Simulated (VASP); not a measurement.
A run of VASP 6.6.1:

POSCAR

```
CdS
1.0
    0.0000000000      2.9392750189      2.9392750189
    2.9392750189      0.0000000000      2.9392750189
    2.9392750189      2.9392750189      0.0000000000
Cd S
1 1
Direct
    0.0000000000      0.0000000000      0.0000000000
    0.7500000000      0.7500000000      0.7500000000
```

INCAR.step1

```
SYSTEM = CdS
ALGO     = Normal         ! electronic algorithm
EDIFF    = 1E-5           ! SCF threshold, eV
ENCUT    = 550            ! plane-wave cutoff, eV
GGA      = PE             ! functional
GGA_COMPAT= .FALSE.      
ISMEAR   = 0              ! smearing method
LASPH    = .TRUE.         ! aspherical terms in the spheres
LCHARG   = .FALSE.        ! write CHGCAR
LREAL    = .FALSE.        ! projectors in reciprocal space
LWAVE    = .TRUE.         ! write WAVECAR
NBANDS   = 16             ! bands
NELM     = 120            ! most SCF steps
PREC     = Accurate       ! precision mode
SIGMA    = 0.01           ! smearing width, eV
```

INCAR.step2

```
SYSTEM = CdS
ALGO     = Normal         ! electronic algorithm
EDIFF    = 1E-6           ! SCF threshold, eV
ENCUT    = 550            ! plane-wave cutoff, eV
GGA_COMPAT= .FALSE.      
ISIF     = 2              ! what is computed and relaxed
ISMEAR   = 0              ! smearing method
ISTART   = 1            
LASPH    = .TRUE.         ! aspherical terms in the spheres
LCHARG   = .FALSE.        ! write CHGCAR
LMIXTAU  = .TRUE.       
LREAL    = .FALSE.        ! projectors in reciprocal space
LWAVE    = .FALSE.        ! write WAVECAR
METAGGA  = R2SCAN         ! meta-GGA
NBANDS   = 16             ! bands
NELM     = 120            ! most SCF steps
PREC     = Accurate       ! precision mode
SIGMA    = 0.01           ! smearing width, eV
```

Contents of KPOINTS:

```
k-points
0
G
  8 8 8
  0 0 0
```

Potentials or basis: VASP PAW PBE potentials, release 64 (Cd, S).

Launch:

```console
$ cat potpaw_PBE.64/Cd/POTCAR potpaw_PBE.64/S/POTCAR > POTCAR
$ cp INCAR.step1 INCAR
$ mpirun -np 1 vasp_std > vasp.out
$ cp INCAR.step2 INCAR
$ mpirun -np 1 vasp_std > vasp.out
```

Hardware: 1 thread of Intel Xeon 8481C, with other jobs on the host.

How long does it take, and how much memory?

Wall time 84 s on 1 thread of Intel Xeon 8481C, on a shared host, peak memory 0.19 GiB. Counts: k points 29.
